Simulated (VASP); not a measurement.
Set up this calculation in VASP 6.6.1, as the native input.

* Task: single point
* Functional: PBEsol
* Potentials or basis: VASP PAW PBE potentials, release 64 (Co, Si)
* Cutoff: 520 eV
* k mesh: 10 × 10 × 8
* Occupations: gaussian, width 0.1 eV
* Spin: no spin polarisation
* Dipole correction: no
* Further INCAR settings: ALGO = Normal; EDIFF = 1e-06; NBANDS = 26

The structure of CoSi2 lies in POSCAR:

```
CoSi2
1.0
    2.6263711090      2.6263711090      0.0000000000
   -2.6263711090      2.6263711090      0.0000000000
    0.0000000000      0.0000000000      5.5515707892
Co Si
2 4
Direct
    0.0000000000      0.0000000000      0.0000000000
    0.5000000000      0.5000000000      0.5000000000
    0.0000000000      0.5000000000      0.7500000000
    0.5000000000      0.0000000000      0.7500000000
    0.5000000000      0.0000000000      0.2500000000
    0.0000000000      0.5000000000      0.2500000000
```

This cell differs from its parent crystal: uniaxial strain along c: +4.5 %.

These files were run (other wordings do the same):

INCAR

```
PREC = Accurate
ENCUT = 520
EDIFF = 1E-6
ISMEAR = 0
SIGMA = 0.1
LREAL = False
LASPH = True
NELM = 80
ALGO = Normal
ISIF = 2
LWAVE = False
LCHARG = False
GGA = PS
NBANDS = 26
```

KPOINTS

```
Automatic mesh
0
Gamma
  10 10 8
```

Potentials or basis: VASP PAW PBE potentials, release 64 (Co, Si).

The run is started by

```bash
$ cat potpaw_PBE.64/Co/POTCAR potpaw_PBE.64/Si/POTCAR > POTCAR
$ mpirun -np 1 vasp_std > vasp.out
```

Results of the run:

```json
{"Pressure": "-3.7 GPa", "Band gap on the k mesh": "zero (bands 17 and 18 overlap by 3.31 eV)"}
```

Caveat: the cell differs from its parent crystal (uniaxial strain along c: +4.5 %); the stress differs along the axes, from -7 to -2 GPa; the PAW data sets were made with another functional, which shifts forces and pressure a little; the run has no spin polarisation.

It took 110 s on 1 thread of AMD EPYC 9R45 96-Core Processor (Zen 5), on a shared host, peak memory 0.26 GiB.
